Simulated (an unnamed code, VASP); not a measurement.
## SnO2 in VASP and in the unnamed code

File INCAR:

```
SYSTEM = SnO2
PREC = Accurate
ENCUT = 520
EDIFF = 1E-7
ISMEAR = 0
SIGMA = 0.05
LREAL = .False.
LASPH = .True.
NELM = 100
ALGO = Normal
ISIF = 2
LWAVE = .False.
LCHARG = .False.
GGA = CA
NBANDS = 35
```

File KPOINTS:

```
regular mesh
0
Gamma
  6 6 8
  0 0 0
```

The input POSCAR:

```
SnO2
1.0
    4.7212714757      0.1770476803      0.0000000000
    0.1771592432      4.7242464866      0.0000000000
    0.0000000000      0.0000000000      3.1900194031
Sn O
2 4
Direct
    0.5000000000      0.5000000000      0.5000000000
    0.0000000000      0.0000000000      0.0000000000
    0.3055669669      0.3065721211      0.0000000000
    0.8055669669      0.1934278789      0.5000000000
    0.1944330331      0.8065721211      0.5000000000
    0.6944330331      0.6934278789      0.0000000000
```

Input for the unnamed code:

```yaml
crystal:
  lattice:
    - [4.7212714757, 0.1770476803, 0.0]
    - [0.1771592432, 4.7242464866, 0.0]
    - [0.0, 0.0, 3.1900194031]
  atoms:
    - { symbol: Sn, position: [0.5, 0.5, 0.5] }
    - { symbol: Sn, position: [0.0, 0.0, 0.0] }
    - { symbol: O, position: [0.3055669669, 0.3065721211, 0.0] }
    - { symbol: O, position: [0.8055669669, 0.1934278789, 0.5] }
    - { symbol: O, position: [0.1944330331, 0.8065721211, 0.5] }
    - { symbol: O, position: [0.6944330331, 0.6934278789, 0.0] }
basis:
  ecutwfc: 420
kpoints:
  mp_grid: { grid: [6, 6, 8] }
hamiltonian:
  xc: lda
scf:
  occupations: { method: gaussian, width: 0.05 }
output:
  forces: true
  stress: true
  eigenvalues: true
```

Change from the starting cell: strain +0.0750 x Voigt [0, 0, 0, 0, 0, 1], atoms carried along.

Alike in both runs: task single point; functional LDA; k mesh 6 × 6 × 8; occupations gaussian, width 0.05 eV; no spin polarisation.

|  | VASP | unnamed code |
| --- | --- | --- |
| version | VASP 6.6.1 | unnamed code |
| potentials or method | VASP PAW LDA potentials, release 64 (Sn_d, O) | scalar-relativistic, plane waves, PAW |
| plane-wave cutoff (eV) | 520 | 420 |
| valence electrons in the cell | 52 | 52 |

```csv
,VASP,unnamed code,unnamed code less VASP
gap on the k mesh at the Fermi level (eV),1.19,1.16,-0.036
least direct gap on the mesh (eV),1.19,1.16,-0.036
pressure (GPa),2.6,1.5,-1.07
"traceless stress, the component that is largest in VASP (GPa)",-15.87,-15.73,+0.133
rms of the force components (eV/Å),0.141,0.142,+0.0006
```

LDA's correlation is that of Perdew and Zunger in VASP and of Perdew and Wang (1992) in the unnamed code. Atom by atom the forces differ by 0.011 eV/Å (rms over components).

Run times:

- unnamed code: 23 s of wall time on 1 thread of an Intel Xeon at 2.5 GHz (Skylake/Cascade Lake), started by `dft run input.yaml --threads 1 --pin off --max-ram 2560MiB --backend cpu --events-out ev --progress --plain --runs-dir out`.

Each run was timed once on a host shared with other jobs, which can slow it. A time includes anything else that the run computed. The unnamed code was a development build. These times show the scale of the cost.
